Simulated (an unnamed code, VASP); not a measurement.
One calculation of GaN, two programs

The input POSCAR:

```
GaN
1.0
    3.1509943688      0.0000000000      0.0000000000
   -1.5754971844      2.7288411706      0.0000000000
    0.0000000000      0.0000000000      5.1312621976
Ga N
2 2
Direct
    0.3333333333      0.6666666667     -0.0008868489
    0.6666666667      0.3333333333      0.4991131511
    0.3333333333      0.6666666667      0.3758868489
    0.6666666667      0.3333333333      0.8758868489
```

File INCAR.step1:

```
SYSTEM = GaN
PREC = Accurate
ENCUT = 1460
ISMEAR = 0
SIGMA = 0.01
LREAL = .FALSE.
LASPH = .TRUE.
NELM = 120
NBANDS = 26
GGA = PE
ALGO = Normal
EDIFF = 1E-5
LWAVE = .TRUE.
LCHARG = .FALSE.
GGA_COMPAT = .FALSE.
```

INCAR.step2

```
SYSTEM = GaN
PREC = Accurate
ENCUT = 1460
EDIFF = 1E-6
ISMEAR = 0
SIGMA = 0.01
LREAL = .FALSE.
LASPH = .TRUE.
NELM = 120
ALGO = Normal
ISIF = 2
LWAVE = .FALSE.
LCHARG = .FALSE.
METAGGA = R2SCAN
LMIXTAU = .TRUE.
NBANDS = 26
ISTART = 1
GGA_COMPAT = .FALSE.
```

File KPOINTS:

```
Automatic mesh
0
G
  9 9 4
  0 0 0
```

Input for the unnamed code:

```yaml
crystal:
  lattice:
    - [3.1509943688, 0.0, 0.0]
    - [-1.5754971844, 2.7288411706, 0.0]
    - [0.0, 0.0, 5.1312621976]
  atoms:
    - { symbol: Ga, position: [0.3333333333, 0.6666666667, -0.0008868489] }
    - { symbol: Ga, position: [0.6666666667, 0.3333333333, 0.4991131511] }
    - { symbol: "N", position: [0.3333333333, 0.6666666667, 0.3758868489] }
    - { symbol: "N", position: [0.6666666667, 0.3333333333, 0.8758868489] }
kpoints:
  mp_grid: { grid: [9, 9, 4] }
hamiltonian:
  xc: r2scan
scf:
  occupations: { method: fixed }
  n_extra_bands: 5
output:
  forces: true
  stress: true
  eigenvalues: true
```

Alike in both runs: task single point; functional r2SCAN; k mesh 9 × 9 × 4; no spin polarisation.

|  | VASP | unnamed code |
| --- | --- | --- |
| version | VASP 6.6.1 | unnamed code |
| potentials or method | VASP PAW PBE potentials, release 64 (Ga_d, N_h) | plane waves, PAW |
| plane-wave cutoff (eV) | 1460 | 500 |
| occupations | gaussian, width 0.01 eV | fixed |
| valence electrons in the cell | 36 | 36 |

|  | VASP | unnamed code | unnamed code less VASP |
| --- | --- | --- | --- |
| gap on the k mesh at the Fermi level (eV) | 2.55 | 2.56 | +0.010 |
| pressure (GPa) | 7.5 | 6.4 | -1.11 |
| traceless stress, the component that is largest in VASP (GPa) | -0.05 | -0.03 | +0.016 |
| rms of the force components (eV/Å) | 0.003 | 0.003 | +0.0001 |

VASP's potentials were made for PBE, not for r2SCAN. Atom by atom the forces differ by 0.000 eV/Å (rms over components).

Cost of the runs:

- unnamed code: 4 s of wall time on 2 threads of an Arm Neoverse V2, started by `dft run input.yaml --threads 2 --pin off --max-ram 2764MiB --backend cpu --events-out ev --progress --plain --runs-dir out`.

Each time is that of a single run on a shared host, so it is rough. A run may also have computed things that aren't shown. The unnamed code was a development build. These times show the scale of the cost.
